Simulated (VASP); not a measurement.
Write the native input for VASP 6.6.1 that does the following.

| Property | Result |
| --- | --- |
| Task | single point |
| Functional | r2SCAN |
| Potentials or basis | VASP PAW PBE potentials, release 64 (W_sv, Se) |
| Cutoff | 520 eV |
| k mesh | 12 × 12 × 1 |
| Occupations | gaussian, width 0.01 eV |
| Spin | no spin polarisation |
| Dipole correction | yes |
| Further INCAR settings | ALGO = Normal; EDIFF = 1e-06; NBANDS = 20 |

WSe2, a slab with vacuum:

```
W Se
1.0
     3.28128    0.00000    0.00000
    -1.64064    2.84167    0.00000
     0.00000    0.00000   31.23778
W Se
1 2
Cartesian
  0.0000 1.8944 9.0000
  1.6406 0.9472 10.6727
  1.6406 0.9472 7.3273
```

This cell differs from its parent crystal: strain -1.0%.

These files were run (other wordings do the same):

POSCAR

```
WSe2
1.0
    3.2812780424      0.0000000000      0.0000000000
   -1.6406390212      2.8416701416      0.0000000000
    0.0000000000      0.0000000000     31.2377754424
W Se
1 2
Direct
    0.3333333333      0.6666666667      0.2881127056
    0.6666666667      0.3333333333      0.3416588454
    0.6666666667      0.3333333333      0.2345665658
```

INCAR.step1

```
SYSTEM = WSe2
  PREC = Accurate
  ENCUT = 520
  ISMEAR = 0
  SIGMA = 0.01
  LREAL = .False.
  LASPH = .True.
  NELM = 100
  LDIPOL = .True.
  IDIPOL = 3
  DIPOL = 0.5 0.5 0.288
  NBANDS = 20
  GGA = PE
  ALGO = Normal
  EDIFF = 1E-4
  LWAVE = .True.
  LCHARG = .False.
```

INCAR.step2

```
SYSTEM = WSe2
  PREC = Accurate
  ENCUT = 520
  EDIFF = 1E-6
  ISMEAR = 0
  SIGMA = 0.01
  LREAL = .False.
  LASPH = .True.
  NELM = 100
  ALGO = Normal
  ISIF = 2
  LWAVE = .False.
  LCHARG = .True.
  LDIPOL = .True.
  IDIPOL = 3
  DIPOL = 0.5 0.5 0.288
  METAGGA = R2SCAN
  LMIXTAU = .True.
  LELF = .True.
  LVHAR = .True.
  LVACPOTAV = .True.
  NBANDS = 20
  ISTART = 1
```

KPOINTS

```
regular mesh
0
Gamma
  12 12 1
  0 0 0
```

Potentials or basis: VASP PAW PBE potentials, release 64 (W_sv, Se).

Launch:

```bash
$ cat potpaw_PBE.64/W_sv/POTCAR potpaw_PBE.64/Se/POTCAR > POTCAR
$ cp INCAR.step1 INCAR
$ mpirun -np 1 vasp_std > vasp.out
$ cp INCAR.step2 INCAR
$ mpirun -np 1 vasp_std > vasp.out
```

Results of the run:

```
Largest force          : 0.050 eV/Å
Band gap on the k mesh : 1.78 eV
```

Caveat: the cell differs from its parent crystal (strain -1.0%); the PAW data sets were made with another functional, which shifts forces and pressure a little; spin-orbit coupling is left out, which moves the levels of the heavy elements.

Run time: 5.7 min on 1 thread of Intel(R) Xeon(R) 6975P-C (Granite Rapids), with other jobs on the host, peak memory 0.43 GiB.
